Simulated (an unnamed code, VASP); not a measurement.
InP in VASP and in the unnamed code

```
In P
1.0
     0.00000    3.00643    2.82958
     2.82958    0.00000    2.82958
     2.82958    3.00643    0.00000
In P
1 1
Direct
  0.00000 0.00000 0.00000
  0.75000 0.75000 0.75000
```

Alike in both runs: task single point; functional LDA; k mesh 12 × 12 × 12; occupations gaussian, width 0.05 eV; no spin polarisation.

|  | VASP | unnamed code |
| --- | --- | --- |
| version | VASP 6.6.1 | unnamed code |
| potentials or method | VASP PAW LDA potentials, release 64 (In_d, P), cutoff 520 eV | scalar-relativistic, plane waves, PAW |
| valence electrons in the cell | 18 | 18 |

VASP gave:

- gap on the k mesh at the Fermi level (eV): 0.63
- least direct gap on the mesh (eV): 0.63
- pressure (GPa): 2.0
- traceless stress, the component that is largest in VASP (GPa): -1.96

Question: Which values does the unnamed code return?

Answer: gap on the k mesh at the Fermi level (eV): 0.59; least direct gap on the mesh (eV): 0.59; pressure (GPa): 1.9; traceless stress, the component that is largest in VASP (GPa): -1.97.

LDA's correlation is that of Perdew and Zunger in VASP and of Perdew and Wang (1992) in the unnamed code.

Cost of the runs:

|  | VASP | unnamed code |
| --- | --- | --- |
| wall time | not given | 5.3 s |
| run on | 1 core | 1 thread |
| processor | Intel Xeon 6975P-C (Granite Rapids) | Intel Xeon 6975P-C (Granite Rapids) |
| launch command | `mpirun -np 1 vasp_std > vasp.out` | `dft run input.yaml --threads 1 --pin off --max-ram 2048MiB --backend cpu --events-out ev --progress --plain --runs-dir out` |

Each run was timed once on a host shared with other jobs, which can slow it. A time includes anything else that the run computed. The unnamed code was a development build. These times show the scale of the cost.
